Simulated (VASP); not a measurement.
Input of a VASP 6.6.1 run:

Contents of INCAR:

```
ALGO = Normal
DIPOL = 0.5 0.5 0.500
EDIFF = 1E-6
ENCUT = 400
GGA = PE
GGA_COMPAT = False
IDIPOL = 3
ISIF = 2
ISMEAR = 0
IVDW = 12
LASPH = True
LCHARG = False
LDIPOL = True
LREAL = False
LWAVE = False
NBANDS = 16
NELM = 120
NELMDL = -8
PREC = Accurate
SIGMA = 0.01
```

The input KPOINTS:

```
k-points
0
Gamma
  9 9 1
```

Contents of POSCAR:

```
InAs
1.0
    4.1740000000      0.0000000000      0.0000000000
   -2.0870000000      3.6147900354      0.0000000000
    0.0000000000      0.0000000000     28.0000000000
In As
1 1
Direct
    0.3333333333      0.6666666667      0.5025535714
    0.6666666667      0.3333333333      0.4974464286
```

Potentials or basis: VASP PAW PBE potentials, release 64 (In_d, As).

Command:

```console
$ cat potpaw_PBE.64/In_d/POTCAR potpaw_PBE.64/As/POTCAR > POTCAR
$ mpirun -np 1 vasp_std > vasp.out
```

Question: What does it give for the band gap on the k mesh?

Answer: 0.63 eV (least direct gap 1.01 eV).

Question: Estimate the dispersion energy per atom.

Answer: -0.147 eV.

Forces in eV/Å, atoms in the order of the input:
```
In   0.000  0.000  0.332
As   0.000  0.000 -0.332
```

Caveat: semilocal functionals underestimate gaps, and a narrow one can read as zero; spin-orbit coupling is left out, which moves the levels of the heavy elements.

Cost: the PBE+D3(BJ) single point behind this (2 atoms in its input) took 96 s of wall time on one MPI rank of Intel Xeon 8481C. The host was shared with other jobs.
